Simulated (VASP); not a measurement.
A run of VASP 6.6.1 is set up as follows.

Contents of INCAR:

```
PREC = Accurate
ENCUT = 600
EDIFF = 1E-8
ISMEAR = 0
SIGMA = 0.01
LREAL = F
LASPH = T
NELM = 100
ALGO = Normal
ISIF = 3
LWAVE = F
LCHARG = F
METAGGA = R2SCAN
LMIXTAU = T
IBRION = 6
NFREE = 2
POTIM = 0.015
NSW = 1
```

Contents of KPOINTS:

```
Automatic mesh
0
Gamma
  8 8 8
```

The input POSCAR:

```
BeS
1.0
    0.0000000000      2.3371294598      2.3371294598
    2.3371294598      0.0000000000      2.3371294598
    2.3371294598      2.3371294598      0.0000000000
Be S
1 1
Direct
    0.0000000000      0.0000000000      0.0000000000
    0.7500000000      0.7500000000      0.7500000000
```

Potentials or basis: VASP PAW PBE potentials, release 64 (Be, S).

The run is started by

```bash
$ cat potpaw_PBE.64/Be/POTCAR potpaw_PBE.64/S/POTCAR > POTCAR
$ mpirun -np 1 vasp_std > vasp.out
```

Problem. Estimate the elastic constants C11, C12, C44.

Solution. 221, 114, 104 GPa.

Problem. Estimate the Voigt bulk modulus.

Solution. 149 GPa.

Problem. Estimate the highest phonon frequency at Γ, LO-TO splitting left out.

Solution. 660 cm⁻¹.

Phonon frequencies in cm⁻¹ (negative: imaginary):
```
              q point        frequencies
(0.000, 0.000, 0.000)  0 0 0 660 660 660
```

Note on the elastic constants: the cell is under a pressure of 15.3 GPa, the mean of the first three numbers on OUTCAR's first "in kB" line. VASP's IBRION = 6 tables leave the pressure out of the nine constants of the upper-left block (C11, C12, …, C33). This is a convention, and it matters only for a stressed cell: the moduli and the test of stability need the slopes of stress against strain, which include it. So 15.3 GPa was added to those nine, and the others, such as C44, are unchanged. That makes C11 221 GPa in place of 206, and the Voigt bulk modulus 149 GPa in place of 134.

Caveat: the cell is under stress, which shifts elastic constants; the PAW data sets were made with another functional, which shifts forces and pressure a little.

Timing: the r2SCAN elastic-constant run behind this (2 atoms in its input) took 33 min of wall time on one MPI rank of Intel Xeon Platinum 8259CL (Skylake/Cascade Lake). The host was shared with other jobs.
